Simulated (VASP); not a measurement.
# Co (P6_3/mmc) in VASP: single point with PBE

Aim: the single point of Co with PBE.

Program: VASP 6.6.1. These are calculated values, not measurements. Logs are shortened: lines on timing, memory, paths and dates and some standing lists are left out, and cuts for length are marked.

**1. The cell of the first run**

Symmetry: P6_3/mmc, No. 194, hexagonal system. The conventional cell has a = 2.492 Å, b = 2.492 Å, c = 8.093 Å, α = 90.00°, β = 90.00°, γ = 120.00°. Co (site symmetry -3m) has 12 Co at 2.48 to 2.49 Å within 3.3 Å. Within 3.3 Å of Co (site symmetry -6m2) lie 12 Co at 2.48 to 2.49 Å.

**2. Single point, PBE, collinear spin, ferromagnetic start**

INCAR reads:

```
SYSTEM = Co
PREC = Accurate ; ENCUT = 520
EDIFF = 1E-6 ; ISMEAR = 0
SIGMA = 0.1 ; LREAL = .FALSE.
LASPH = .TRUE. ; NELM = 150
ALGO = Fast ; ISIF = 2
LWAVE = .FALSE. ; LCHARG = .FALSE.
ISPIN = 2 ; MAGMOM = 1.94 1.96 1.94 1.96
LORBIT = 11 ; LMAXMIX = 4
GGA = PE ; NBANDS = 30
```

KPOINTS reads:

```
regular mesh
0
G
  18 18 6
  0 0 0
```

POSCAR reads:

```
Co
1.0
    2.4916421637      0.0000000000      0.0000000000
   -1.2458210819      2.1578254109      0.0000000000
    0.0000000000      0.0000000000      8.0933643481
Co
4
Direct
    0.0000000000      0.0000000000      0.0000000000
    0.3333333333      0.6666666667      0.2500000000
    0.0000000000      0.0000000000      0.5000000000
    0.6666666667      0.3333333333      0.7500000000
```

Potentials or basis: VASP PAW PBE potentials, release 64 (Co).

The run is started by

```
$ cat potpaw_PBE.64/Co/POTCAR > POTCAR
$ mpirun -np 1 vasp_std > vasp.out
```

OUTCAR:

```text
SYSTEM = Co
   PREC = Accurate
   ENCUT = 520
   EDIFF = 1E-6
   ISMEAR = 0
   LREAL = .FALSE.
   LASPH = .TRUE.
   NELM = 150
   ISIF = 2
   ISPIN = 2
   LORBIT = 11
   GGA = PE

 ion  position               nearest neighbor table
   1  0.000  0.000  0.000-   2 2.48   4 2.48   4 2.48   2 2.48   4 2.48   2 2.48
   2  0.333  0.667  0.250-   1 2.48   3 2.48   1 2.48   3 2.48   1 2.48   3 2.48
   3  0.000  0.000  0.500-   2 2.48   4 2.48   4 2.48   2 2.48   4 2.48   2 2.48
   4  0.667  0.333  0.750-   1 2.48   3 2.48   1 2.48   3 2.48   1 2.48   3 2.48

  LATTYP: Found a hexagonal cell.
 ALAT       =     2.4916421637
 C/A-ratio  =     3.2482049253

  Lattice vectors:

 A1 = (   2.4916421637,   0.0000000000,   0.0000000000)
 A2 = (  -1.2458210819,   2.1578254109,   0.0000000000)
 A3 = (   0.0000000000,   0.0000000000,   8.0933643481)

Analysis of symmetry for initial positions (statically):
=====================================================================
 Subroutine PRICEL returns:
 Original cell was already a primitive cell.

 Routine SETGRP: Setting up the symmetry group for a
 hexagonal supercell.

 Subroutine GETGRP returns: Found 24 space group operations
 (whereof 12 operations were pure point group operations)
 out of a pool of 24 trial point group operations.

The static configuration has the point symmetry D_3d.
 The point group associated with its full space group is D_6h.

Analysis of symmetry for dynamics (positions and initial velocities):
=====================================================================
 Subroutine PRICEL returns:
 Original cell was already a primitive cell.

 Routine SETGRP: Setting up the symmetry group for a
 hexagonal supercell.

 Subroutine GETGRP returns: Found 24 space group operations
 (whereof 12 operations were pure point group operations)
 out of a pool of 24 trial point group operations.

The dynamic configuration has the point symmetry D_3d.
 The point group associated with its full space group is D_6h.

Analysis of structural, dynamic, and magnetic symmetry:
=====================================================================
 Subroutine PRICEL returns:
 Original cell was already a primitive cell.

 Routine SETGRP: Setting up the symmetry group for a
 hexagonal supercell.

 Subroutine GETGRP returns: Found 24 space group operations
 (whereof 12 operations were pure point group operations)
 out of a pool of 24 trial point group operations.

The overall configuration has the point symmetry D_3d.
 The point group associated with its full space group is D_6h.

 Subroutine INISYM returns: Found 24 space group operations
 (whereof 12 operations are pure point group operations),
 and found     1 'primitive' translations

----------------------------------------------------------------------------------------

                                     Primitive cell

  volume of cell :      43.5142

  direct lattice vectors                    reciprocal lattice vectors
     2.491642164  0.000000000  0.000000000     0.401341739  0.231714761  0.000000000
    -1.245821082  2.157825411  0.000000000     0.000000000  0.463429523  0.000000000
     0.000000000  0.000000000  8.093364348     0.000000000  0.000000000  0.123558011

  length of vectors
     2.491642164  2.491642164  8.093364348     0.463429523  0.463429523  0.123558011

  position of ions in fractional coordinates (direct lattice)
     0.000000000  0.000000000  0.000000000
     0.333333333  0.666666667  0.250000000
     0.000000000  0.000000000  0.500000000
     0.666666667  0.333333333  0.750000000

  ion indices of the primitive-cell ions
   primitive index   ion index
                 1           1
                 2           2
                 3           3
                 4           4

----------------------------------------------------------------------------------------

 KPOINTS: regular mesh

Automatic generation of k-mesh.
 Grid dimensions read from file:
 generate k-points for:   18   18    6

 Generating k-lattice:

  Cartesian coordinates                     Fractional coordinates (reciprocal lattice)
     0.022296763  0.012873042  0.000000000     0.055555556 -0.000000000  0.000000000
     0.000000000  0.025746085  0.000000000     0.000000000  0.055555556  0.000000000
     0.000000000  0.000000000  0.020593002     0.000000000  0.000000000  0.166666667

  Length of vectors
     0.025746085  0.025746085  0.020593002

  Shift w.r.t. Gamma in fractional coordinates (k-lattice)
     0.000000000  0.000000000  0.000000000

 Subroutine IBZKPT returns following result:
 ===========================================

 Found    148 irreducible k-points:

 Following reciprocal coordinates:
            Coordinates               Weight
  0.000000  0.000000  0.000000      1.000000
  0.055556 -0.000000  0.000000      6.000000
  0.111111 -0.000000  0.000000      6.000000
  0.166667 -0.000000  0.000000      6.000000
  0.222222 -0.000000  0.000000      6.000000
  0.277778  0.000000  0.000000      6.000000
[... 16 lines left out ...]
  0.333333  0.111111  0.000000     12.000000
  0.388889  0.111111  0.000000     12.000000
 [... further k-points ...]
   k-points           NKPTS =    148   k-points in BZ     NKDIM =    148   number of bands    NBANDS=     30
   number of dos      NEDOS =    301   number of ions     NIONS =      4
   total plane-waves  NPLWV =  24000
   dimension x,y,z NGX =    20 NGY =   20 NGZ =   60
   dimension x,y,z NGXF=    40 NGYF=   40 NGZF=  120
   ions per type =               4
   NGX,Y,Z   is equivalent  to a cutoff of  13.34, 13.34, 12.32 a.u.
   NGXF,Y,Z  is equivalent  to a cutoff of  26.69, 26.69, 24.65 a.u.
 SYSTEM =  Co
   PREC   = accura    normal or accurate (medium, high low for compatibility)
   ISTART =      0    job   : 0-new  1-cont  2-samecut
   ICHARG =      2    charge: 1-file 2-atom 10-const
   ISPIN  =      2    spin polarized calculation?
   LNONCOLLINEAR =      F non collinear calculations
   LSORBIT =      F    spin-orbit coupling
   LASPH  =      T    aspherical Exc in radial PAW
   ENCUT  =  520.0 eV  38.22 Ry    6.18 a.u.   4.63  4.63 15.05*2*pi/ulx,y,z
   NELM   =    150;   NELMIN=  2; NELMDL= -5     # of ELM steps
   EDIFF  = 0.1E-05   stopping-criterion for ELM
   LREAL  =      F    real-space projection
   EDIFFG = 0.1E-04   stopping-criterion for IOM
   NSW    =      0    number of steps for IOM
   IBRION =     -1    ionic relax: 0-MD 1-quasi-New 2-CG
   NFREE  =      0    steps in history (QN), initial steepest desc. (CG)
   ISIF   =      2    stress and relaxation
   ISYM   =      2    0-nonsym 1-usesym 2-fastsym
   POTIM  = 0.5000    time-step for ionic-motion
   TEBEG  =    0.0;   TEEND  =   0.0 temperature during run
   PSTRESS=    0.0 pullay stress
   NELECT =      36.0000    total number of electrons
   NUPDOWN=      -1.0000    fix difference up-down
   EMIN   =  10.00;   EMAX   =-10.00  energy-range for DOS
   EFERMI =   0.00;   METHOD = LEGACY
   ISMEAR =     0;   SIGMA  =   0.10  broadening in eV -4-tet -1-fermi 0-gaus
   EFERMI_NEDOS =   21; number of points for ismear=-14 and -15
   IALGO  =     68    algorithm
   IMIX   =      4    mixing-type and parameters
     AMIX     =   0.40;   BMIX     =  1.00
     AMIX_MAG =   1.60;   BMIX_MAG =  1.00
  volume/ion in A,a.u.               =      10.88        73.41
  Fermi-wavevector in a.u.,A,eV,Ry     =   1.536852  2.904229 32.135781  2.361913
  Thomas-Fermi vector in A             =   2.643443
   LORBIT       =     11    0 simple, 1 ext, 2 COOP (PROOUT), +10 PAW based schemes
   GGA     = PE    functional components
   LHFCALC =     F    Hartree Fock is set to
   AEXX    =    0.0000 exact exchange contribution
   IVDW    =     0    specifies the selected vdW correction
   LEPSILON=     F    determine dielectric tensor
   LRPA    =     F    only Hartree local field effects (RPA)
 spin polarized calculation
 RMM-DIIS sequential band-by-band and
 Gauss-broadening in eV      SIGMA  =   0.10
  energy-cutoff  :      520.00
  volume of cell :       43.51
 maximum number of plane-waves:      1194
 NGX is ok and might be reduce to    20
   NGX =  9   NGY =  9   NGZ = 31

 number of electron      36.0000001 magnetization       6.4886283

 Free energy of the ion-electron system (eV)
  ---------------------------------------------------
  ext. energy  EPLUGINS =         0.00000000
  ---------------------------------------------------
  free energy    TOTEN  =       -28.13096044 eV

  energy without entropy =      -28.11374995  energy(sigma->0) =      -28.12235519

 E-fermi :  10.2863     XC(G=0): -13.3888

 val. band max:       10.2851578496   @ k =   0.0556  -0.0000   0.0000
 cond. band min:      10.2896758759   @ k =   0.1667  -0.0000   0.3333
 fundamental gap:      0.0045180263
 Fermi energy:        10.2862747585

 spin component 1

 k-point     1 :       0.0000    0.0000    0.0000
  band No.  band energies     occupation
      1       1.3211      1.00000
      2       3.5362      1.00000
      3       3.5601      1.00000
      4       5.1110      1.00000
      5       7.2831      1.00000
      6       7.3127      1.00000
[... 22 lines left out ...]
     29      32.6256      0.00000
     30      33.5191      0.00000

 k-point     2 :       0.0556   -0.0000    0.0000
  band No.  band energies     occupation
      1       1.4298      1.00000
      2       3.6297      1.00000
      3       3.6535      1.00000
      4       5.1794      1.00000
      5       7.2015      1.00000
      6       7.2646      1.00000
[... 22 lines left out ...]
     29      32.2030      0.00000
     30      32.4343      0.00000

 k-point     3 :       0.1111   -0.0000    0.0000
  band No.  band energies     occupation
      1       1.7511      1.00000
      2       3.8987      1.00000
      3       3.9220      1.00000
      4       5.3715      1.00000
      5       7.0278      1.00000
      6       7.1457      1.00000
[... 682 lines left out ...]
     29      23.2107      0.00000
     30      25.2695      0.00000

 k-point    24 :       0.3889    0.1111    0.0000
  band No.  band energies     occupation
      1       5.2664      1.00000
      2       5.3003      1.00000
      3       5.6590      1.00000
      4       6.0159      1.00000
      5       6.3573      1.00000
      6       6.3751      1.00000
[... 22 lines left out ...]
     29      22.7209      0.00000
     30      23.5899      0.00000

 [... further k-points ...]

 spin component 2

 k-point     1 :       0.0000    0.0000    0.0000
  band No.  band energies     occupation
      1       1.3259      1.00000
      2       3.6218      1.00000
      3       3.6256      1.00000
      4       6.0325      1.00000
      5       8.6178      1.00000
      6       8.6819      1.00000
[... 22 lines left out ...]
     29      32.3234      0.00000
     30      33.2526      0.00000

 k-point     2 :       0.0556   -0.0000    0.0000
  band No.  band energies     occupation
      1       1.4349      1.00000
      2       3.7175      1.00000
      3       3.7213      1.00000
      4       6.1097      1.00000
      5       8.5543      1.00000
      6       8.6536      1.00000
[... 22 lines left out ...]
     29      31.9938      0.00000
     30      32.3939      0.00000

 k-point     3 :       0.1111   -0.0000    0.0000
  band No.  band energies     occupation
      1       1.7579      1.00000
      2       3.9966      1.00000
      3       4.0002      1.00000
      4       6.3291      1.00000
      5       8.4014      1.00000
      6       8.5756      1.00000
[... 682 lines left out ...]
     29      23.5328      0.00000
     30      25.6271      0.00000

 k-point    24 :       0.3889    0.1111    0.0000
  band No.  band energies     occupation
      1       6.1895      1.00000
      2       6.3769      1.00000
      3       6.6541      1.00000
      4       7.0700      1.00000
      5       7.5319      1.00000
      6       7.5379      1.00000
[... 22 lines left out ...]
     29      23.0367      0.00000
     30      24.0537      0.00000

 [... further k-points ...]
[... 5 lines left out ...]
  --------------------------------------------------------------------------------------
  -------------------------------------------------------------------------------------
  Total       -0.2043336     -0.2043336     -0.2113685      0.0000000      0.0000000     -0.0000000
  in kB       -7.5234899     -7.5234899     -7.7825116      0.0000000      0.0000000     -0.0000000
  external PRESSURE =      -7.6098305 kB  Pullay stress =       0.0000000 kB

 VOLUME and BASIS-vectors are now :
 -----------------------------------------------------------------------------
  energy-cutoff  :      520.00
  volume of cell :       43.51
      direct lattice vectors                 reciprocal lattice vectors
     2.491642164  0.000000000  0.000000000     0.401341739  0.231714761  0.000000000
    -1.245821082  2.157825411  0.000000000     0.000000000  0.463429523  0.000000000
     0.000000000  0.000000000  8.093364348     0.000000000  0.000000000  0.123558011

 POSITION                                       TOTAL-FORCE (eV/Angst)
 -----------------------------------------------------------------------------------
      0.00000      0.00000      0.00000        -0.000000      0.000000     -0.000000
     -0.00000      1.43855      2.02334         0.000000     -0.000000      0.000000
      0.00000      0.00000      4.04668        -0.000000      0.000000     -0.000000
      1.24582      0.71928      6.07002         0.000000      0.000000     -0.000000
 -----------------------------------------------------------------------------------
    total drift:                                0.000000     -0.000000      0.000000

  FREE ENERGIE OF THE ION-ELECTRON SYSTEM (eV)
  ---------------------------------------------------
  free  energy   TOTEN  =       -28.1309604391 eV

  energy  without entropy=      -28.1137499459  energy(sigma->0) =      -28.12235519

 total charge

# of ion       s       p       d       tot
------------------------------------------
    1        0.489   0.519   7.262   8.270
    2        0.488   0.522   7.255   8.264
    3        0.489   0.519   7.262   8.270
    4        0.488   0.522   7.255   8.264
--------------------------------------------------
tot          1.954   2.081  29.034  33.068

 magnetization (x)

# of ion       s       p       d       tot
------------------------------------------
    1       -0.014  -0.050   1.697   1.633
    2       -0.014  -0.052   1.716   1.650
    3       -0.014  -0.050   1.697   1.633
    4       -0.014  -0.052   1.716   1.650
--------------------------------------------------
tot         -0.055  -0.205   6.825   6.565
```

Run time: 11 min. Hardware: 1 thread of AMD EPYC 7R43 (Zen 3), shared host; peak memory 0.32 GiB.

What came out:

- Free energy: -28.1310 eV
- Pressure: -0.8 GPa
- Net moment: 6.49 μB per cell
- Site moments: Co +1.63, +1.65 (each value once) μB
- Valence electrons inside the program's atomic spheres: Co 8.27, 8.26 (each value once)

Levels at points of the mesh, in eV from the Fermi level:
Spin up:
```tsv
k point	band 20	band 21	band 22	band 23	band 24	band 25
(0.00, 0.00, 0.00)	-1.21	-1.21	-0.82	-0.82	-0.20	6.21
(0.50, 0.00, 0.00)	-0.56	0.25	1.36	2.41	3.03	6.87
(0.00, 0.00, 0.50)	-1.68	-0.99	-0.99	-0.99	-0.99	9.24
(0.50, 0.00, 0.50)	-0.61	1.20	1.20	2.74	2.74	7.24
```
Spin down:
| k point | band 11 | band 12 | band 13 | band 14 | band 15 | band 16 | band 17 | band 18 |
| --- | --- | --- | --- | --- | --- | --- | --- | --- |
| (0.00, 0.00, 0.00) | -1.08 | -0.84 | -0.84 | -0.80 | -0.80 | -0.25 | 0.04 | 0.04 |
| (0.50, 0.00, 0.00) | -0.78 | -0.11 | -0.08 | 0.49 | 1.14 | 1.18 | 1.19 | 1.20 |
| (0.00, 0.00, 0.50) | -1.04 | -1.04 | -0.95 | -0.95 | -0.95 | -0.95 | 0.22 | 0.22 |
| (0.50, 0.00, 0.50) | -0.85 | -0.85 | -0.24 | -0.24 | 0.80 | 0.80 | 1.15 | 1.15 |
